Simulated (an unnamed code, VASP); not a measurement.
**Ge: VASP beside the unnamed code**

File INCAR:

```
ALGO = Normal
DIPOL = 0.5 0.5 0.387
EDIFF = 1E-6
ENCUT = 520
GGA = PE
IDIPOL = 3
ISIF = 2
ISMEAR = 0
IVDW = 12
LASPH = T
LCHARG = F
LDIPOL = T
LREAL = F
LWAVE = F
NBANDS = 36
NELM = 80
PREC = Accurate
SIGMA = 0.1
```

Contents of KPOINTS:

```
k-points
0
Gamma
  9 9 1
```

The input POSCAR:

```
Ge
1.0
    4.0226895355      0.0000000000      0.0000000000
   -2.0113447678      3.4837513293      0.0000000000
    0.0000000000      0.0000000000     18.8685220287
Ge
4
Direct
    0.3333333333      0.6666666667      0.2747571329
    0.6666666667      0.3333333333      0.2384924475
    0.0000000000      1.0000000000      0.5362646853
    0.3333333333      0.6666666667      0.5000000000
```

Input for the unnamed code:

```yaml
crystal:
  lattice:
    - [4.0226895355, 0.0, 0.0]
    - [-2.0113447678, 3.4837513293, 0.0]
    - [0.0, 0.0, 18.8685220287]
  atoms:
    - { symbol: Ge, position: [0.3333333333, 0.6666666667, 0.2747571329] }
    - { symbol: Ge, position: [0.6666666667, 0.3333333333, 0.2384924475] }
    - { symbol: Ge, position: [0.0, 1.0, 0.5362646853] }
    - { symbol: Ge, position: [0.3333333333, 0.6666666667, 0.5] }
basis:
  ecutwfc: 420
kpoints:
  mp_grid: { grid: [9, 9, 1] }
hamiltonian:
  xc: pbe
  pseudopotentials: { kind: paw, paw: { folder: soft_1 } }
  dispersion: d3bj
scf:
  occupations: { method: gaussian, width: 0.1 }
output:
  forces: true
  eigenvalues: true
efield:
  axis: 3
  dipole_correction: true
  ramp_width: 0.04
```

Alike in both runs: task single point; functional PBE; dispersion D3(BJ); k mesh 9 × 9 × 1; occupations gaussian, width 0.1 eV; no spin polarisation.

```csv
,VASP,unnamed code
version,VASP 6.6.1,unnamed code
potentials or method,"VASP PAW PBE potentials, release 64 (Ge_d)","scalar-relativistic, plane waves, PAW"
plane-wave cutoff (eV),520,420
valence electrons in the cell,56,56
```

|  | VASP | unnamed code | unnamed code less VASP |
| --- | --- | --- | --- |
| gap on the k mesh at the Fermi level (eV) | none | none | - |
| rms of the force components (eV/Å) | 0.068 | 0.068 | +0.0002 |

Atom by atom the forces differ by 0.001 eV/Å (rms over components). A gap of «none» marks a metal or a gap that the smearing closes.

Cost of the runs:

|  | VASP | unnamed code |
| --- | --- | --- |
| wall time | not given | 4.1 s |
| run on | 1 core | 1 thread |
| processor | Intel Xeon 6975P-C (Granite Rapids) | Intel Xeon 6975P-C (Granite Rapids) |
| launch command | `mpirun -np 1 vasp_std > vasp.out` | `dft run input.yaml --threads 1 --pin off --max-ram 3072MiB --backend cpu --events-out ev --progress --plain --runs-dir out` |

Each run was timed once on a shared host, so it is rough. A time includes anything else that the run computed. The unnamed code was a development build.
